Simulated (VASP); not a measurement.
Here is a VASP 6.6.1 calculation.

The input INCAR:

```
PREC = Accurate
ENCUT = 400
EDIFF = 1E-6
ISMEAR = 0
SIGMA = 0.04
LREAL = False
LASPH = True
NELM = 120
ALGO = Normal
ISIF = 2
LWAVE = False
LCHARG = True
LDIPOL = True
IDIPOL = 3
DIPOL = 0.5 0.5 0.424
GGA = PS
IVDW = 13
LELF = True
LVHAR = True
LVACPOTAV = True
NBANDS = 20
GGA_COMPAT = False
NELMDL = -8
```

KPOINTS

```
Automatic mesh
0
Gamma
  12 12 1
```

Contents of POSCAR:

```
MoSeS
1.0
    3.1955473974      0.0000000000      0.0000000000
   -1.5977736987      2.7674252251      0.0000000000
    0.0000000000      0.0000000000     21.4000000000
S Mo Se
1 1 1
Direct
    0.6666666667      0.3333333333      0.3501094000
    0.3333333333      0.6666666667      0.4213595304
    0.6666666667      0.3333333333      0.5007060034
```

Potentials or basis: VASP PAW PBE potentials, release 64 (S, Mo_sv, Se).

Launch:

```sh
$ cat potpaw_PBE.64/S/POTCAR potpaw_PBE.64/Mo_sv/POTCAR potpaw_PBE.64/Se/POTCAR > POTCAR
$ mpirun -np 1 vasp_std > vasp.out
```

Problem. What does it give for the dispersion energy per atom?

Solution. -0.180 eV.

Problem. Estimate the largest force.

Solution. 0.040 eV/Å.

Problem. What does it give for the band gap on the k mesh?

Solution. 1.73 eV.

Forces on the atoms (eV/Å):
```
S    0.000  0.000  0.002
Mo   0.000  0.000 -0.040
Se   0.000  0.000  0.038
```

Caveat: the PAW data sets were made with another functional, which shifts forces and pressure a little.

Time and hardware: the PBEsol+D4 single point behind this (3 atoms in its input) took 93 s (wall time) on one MPI rank of Intel Xeon (Emerald Rapids). The host was shared with other jobs.
